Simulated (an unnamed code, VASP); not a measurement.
**Two plane-wave programs on TaN**

File INCAR:

```
PREC = Accurate
ENCUT = 700
EDIFF = 1E-6
ISMEAR = 0
SIGMA = 0.05
LREAL = False
LASPH = True
NELM = 200
ALGO = Normal
ISIF = 2
LWAVE = False
LCHARG = True
ISPIN = 2
MAGMOM = 0 0 0 0 0 0
LORBIT = 11
LMAXMIX = 4
LDAU = True
LDAUTYPE = 2
LDAUL = 2 -1
LDAUU = 4 0
LDAUJ = 0 0
LDAUPRINT = 1
LELF = True
LVHAR = True
NBANDS = 40
GGA_COMPAT = False
```

KPOINTS

```
regular mesh
0
Gamma
  4 4 7
```

The input POSCAR:

```
TaN
1.0
    5.1850002000      0.0000000000      0.0000000000
   -2.5925001000      4.4903418900      0.0000000000
    0.0000000000      0.0000000000      2.9080005300
Ta N
3 3
Direct
    0.0000000000      0.0000000000      0.0000000000
    0.3333333333      0.6666666667      0.5000000000
    0.6666666667      0.3333333333      0.5000000000
    0.5000000000      0.0000000000      0.0000000000
    0.5000000000      0.5000000000      0.0000000000
    0.0000000000      0.5000000000      0.0000000000
```

Input for the unnamed code:

```yaml
crystal:
  lattice:
    - [5.1850002, 0.0, 0.0]
    - [-2.5925001, 4.49034189, 0.0]
    - [0.0, 0.0, 2.90800053]
  atoms:
    - { symbol: Ta, position: [0.0, 0.0, 0.0], spin: 2.0 }
    - { symbol: Ta, position: [0.3333333333, 0.6666666667, 0.5], spin: 2.0 }
    - { symbol: Ta, position: [0.6666666667, 0.3333333333, 0.5], spin: 2.0 }
    - { symbol: "N", position: [0.5, 0.0, 0.0] }
    - { symbol: "N", position: [0.5, 0.5, 0.0] }
    - { symbol: "N", position: [0.0, 0.5, 0.0] }
basis:
  ecutwfc: 420
  ecutrho_ratio: 4
kpoints:
  mp_grid: { grid: [4, 4, 7] }
hamiltonian:
  xc: lda
  hubbard:
    sites:
      - { site: 0, l: d, u_eff: 4.0, starting_ns: [{ spin: up, occupation_matrix: s0up }, { spin: down, occupation_matrix: s0down }] }
      - { site: 1, l: d, u_eff: 4.0, starting_ns: [{ spin: up, occupation_matrix: s1up }, { spin: down, occupation_matrix: s1down }] }
      - { site: 2, l: d, u_eff: 4.0, starting_ns: [{ spin: up, occupation_matrix: s2up }, { spin: down, occupation_matrix: s2down }] }
    occupation_matrices:
      s0up:
        matrix:
          - [0.02, 0.0, 0.0, 0.0, 0.0]
          - [0.0, 0.97, 0.0, 0.0, 0.0]
          - [0.0, 0.0, 0.97, 0.0, 0.0]
          - [0.0, 0.0, 0.0, 0.02, 0.0]
          - [0.0, 0.0, 0.0, 0.0, 0.02]
      s0down:
        matrix:
          - [0.02, 0.0, 0.0, 0.0, 0.0]
          - [0.0, 0.02, 0.0, 0.0, 0.0]
          - [0.0, 0.0, 0.02, 0.0, 0.0]
          - [0.0, 0.0, 0.0, 0.02, 0.0]
          - [0.0, 0.0, 0.0, 0.0, 0.02]
      s1up:
        matrix:
          - [0.97, 0.0, 0.0, 0.0, 0.0]
          - [0.0, 0.02, 0.0, 0.0, 0.0]
          - [0.0, 0.0, 0.02, 0.0, 0.0]
          - [0.0, 0.0, 0.0, 0.02, 0.0]
          - [0.0, 0.0, 0.0, 0.0, 0.97]
      s1down:
        matrix:
          - [0.02, 0.0, 0.0, 0.0, 0.0]
          - [0.0, 0.02, 0.0, 0.0, 0.0]
          - [0.0, 0.0, 0.02, 0.0, 0.0]
          - [0.0, 0.0, 0.0, 0.02, 0.0]
          - [0.0, 0.0, 0.0, 0.0, 0.02]
      s2up:
        matrix:
          - [0.97, 0.0, 0.0, 0.0, 0.0]
          - [0.0, 0.02, 0.0, 0.0, 0.0]
          - [0.0, 0.0, 0.02, 0.0, 0.0]
          - [0.0, 0.0, 0.0, 0.02, 0.0]
          - [0.0, 0.0, 0.0, 0.0, 0.97]
      s2down:
        matrix:
          - [0.02, 0.0, 0.0, 0.0, 0.0]
          - [0.0, 0.02, 0.0, 0.0, 0.0]
          - [0.0, 0.0, 0.02, 0.0, 0.0]
          - [0.0, 0.0, 0.0, 0.02, 0.0]
          - [0.0, 0.0, 0.0, 0.0, 0.02]
    ns_hold: { iters: 10 }
scf:
  occupations: { method: gaussian, width: 0.05 }
  lower_state_search: "off"
  max_iter: 150
output:
  forces: true
  stress: true
  eigenvalues: true
  populations: true
  hubbard: { sites: [{ site: 0, l: d }, { site: 1, l: d }, { site: 2, l: d }] }
  write_density: true
  write_potential: true
  elf: true
  volumetric_format: npy
magnetization:
  spin_polarized: true
```

Alike in both runs: task single point; functional LDA; k mesh 4 × 4 × 7; occupations gaussian, width 0.05 eV; collinear spin; Hubbard terms Ta d U = 4.0 eV.

|  | VASP | unnamed code |
| --- | --- | --- |
| version | VASP 6.6.1 | unnamed code |
| potentials or method | VASP PAW LDA potentials, release 64 (Ta_sv_GW, N) | scalar-relativistic, plane waves, PAW |
| plane-wave cutoff (eV) | 700 | 420 |
| valence electrons in the cell | 54 | 54 |

|  | VASP | unnamed code | unnamed code less VASP |
| --- | --- | --- | --- |
| gap on the k mesh at the Fermi level (eV) | none | none | - |
| pressure (GPa) | 8.6 | -1.2 | -9.82 |
| traceless stress, the component that is largest in VASP (GPa) | 1.18 | -3.45 | -4.625 |

LDA's correlation is that of Perdew and Zunger in VASP and of Perdew and Wang (1992) in the unnamed code. The programs project onto different local orbitals, so the same U acts differently, and such runs can settle in different states. A gap of «none» marks a metal or a gap that the smearing closes. The unnamed code's warnings: filled band counts differ across k points, seeded moment not kept, specified occupation not kept, symmetry narrowed by occupation matrices.

Neither program's run includes spin-orbit coupling.

Time and hardware:

|  | unnamed code | VASP |
| --- | --- | --- |
| wall time | 5.8 s | not given |
| run on | 4 threads | 1 core |
| processor | Intel Xeon 6975P-C (Granite Rapids) | AMD EPYC 7R43 (Zen 3) |
| launch command | `dft run input.yaml --threads 4 --pin off --max-ram 6144MiB --backend cpu --events-out ev --progress --plain --runs-dir out` | `mpirun -np 1 vasp_std > vasp.out` |

Each time is that of a single run on a host shared with other jobs, which can slow it. A run may also have computed things that aren't shown. The unnamed code was a development build.
